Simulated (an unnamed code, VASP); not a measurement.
## SnO2 in VASP and in the unnamed code

```
Sn O
1.0
     0.00000    4.82746    3.23795
     4.82746    0.00000    3.23795
     4.82746    4.82746    0.00000
Sn O
4 8
Cartesian
  2.4137 2.4137 1.6190
  7.2412 7.2412 4.8569
  0.0000 0.0000 0.0000
  4.8275 4.8275 3.2380
  5.7598 3.8951 1.6190
  5.7598 3.8951 4.8569
  3.8951 5.7598 1.6190
  3.8951 5.7598 4.8569
  1.4814 1.4814 0.0000
  6.3089 6.3089 3.2380
  3.3460 3.3460 0.0000
  3.3460 3.3460 3.2380
```

Alike in both runs: task single point; functional r2SCAN; k mesh 2 × 2 × 2; occupations fermi-dirac, width 0.01 eV; no spin polarisation.

|  | VASP | unnamed code |
| --- | --- | --- |
| version | VASP 6.6.1 | unnamed code |
| potentials or method | VASP PAW PBE potentials, release 64 (Sn_d, O) | plane-wave PAW DFT |
| plane-wave cutoff (eV) | 660 | 500 |
| valence electrons in the cell | 104 | 104 |

|  | VASP | unnamed code | unnamed code less VASP |
| --- | --- | --- | --- |
| gap on the k mesh at the Fermi level (eV) | 1.35 | 1.34 | -0.009 |
| rms of the force components (eV/Å) | 0.006 | 0.022 | +0.0158 |

VASP's potentials were made for PBE, not for r2SCAN. Atom by atom the forces differ by 0.016 eV/Å (rms over components).

The k mesh is coarse, so the values compare programs but aren't converged.

Run times:

- unnamed code: 1.4 s of wall time on 4 threads of an AMD EPYC 7R13 (Zen 3), started by `dft run input.yaml --threads 4 --pin off --max-ram 61235MiB --backend cpu --events-out ev --progress --plain --runs-dir out`.

Each run was timed once on a host shared with other jobs, which can slow it. A run may also have computed things that aren't shown. The unnamed code was a development build.
